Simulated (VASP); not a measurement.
The system is YbSe2.

```
CELL_PARAMETERS angstrom
0.00000 3.40860 3.40860
3.40860 0.00000 3.40860
3.40860 3.40860 0.00000
ATOMIC_POSITIONS crystal
Yb 0.00000 0.00000 0.00000
Se 0.25000 0.25000 0.25000
Se 0.75000 0.75000 0.75000
```

Base run:

- Program: VASP 6.6.1
- Functional: PBE
- Potentials or basis: VASP PAW PBE potentials, release 64 (Yb, Se)
- Cutoff: 520 eV
- k mesh: 10 × 10 × 10
- Occupations: gaussian, width 0.05 eV
- Spin: collinear spin
- Starting moments: [0.05, 0.0, 0.0] μB

Its results: band gap on the k mesh zero (filled and empty bands overlap); pressure 0.1 GPa; net moment 0.00 μB per cell.

Problem. The run is repeated on the same cell with these changes: functional from PBE to LDA. What comes out?

Solution. Band gap on the k mesh zero (filled and empty bands overlap); pressure -4.8 GPa; net moment 0.00 μB per cell.

LDA binds more tightly than PBE, so the same cell stands under less pressure.

Caveats: spin-orbit coupling is left out, which moves the levels of the heavy elements; the cell stands under tension (at least some runs); the PAW data sets were made with another functional, which shifts forces and pressure a little (at least some runs).

Wall time of the runs with 3 atoms in the input: LDA single point, 9.4 min; PBE single point, 19 min. They ran on one MPI rank of virtual AMD Turin. Launch command: `mpirun -np 1 vasp_std > vasp.out`. The times give a sense of scale, and aren't a controlled comparison. The hosts were shared with other jobs, which can slow a run.
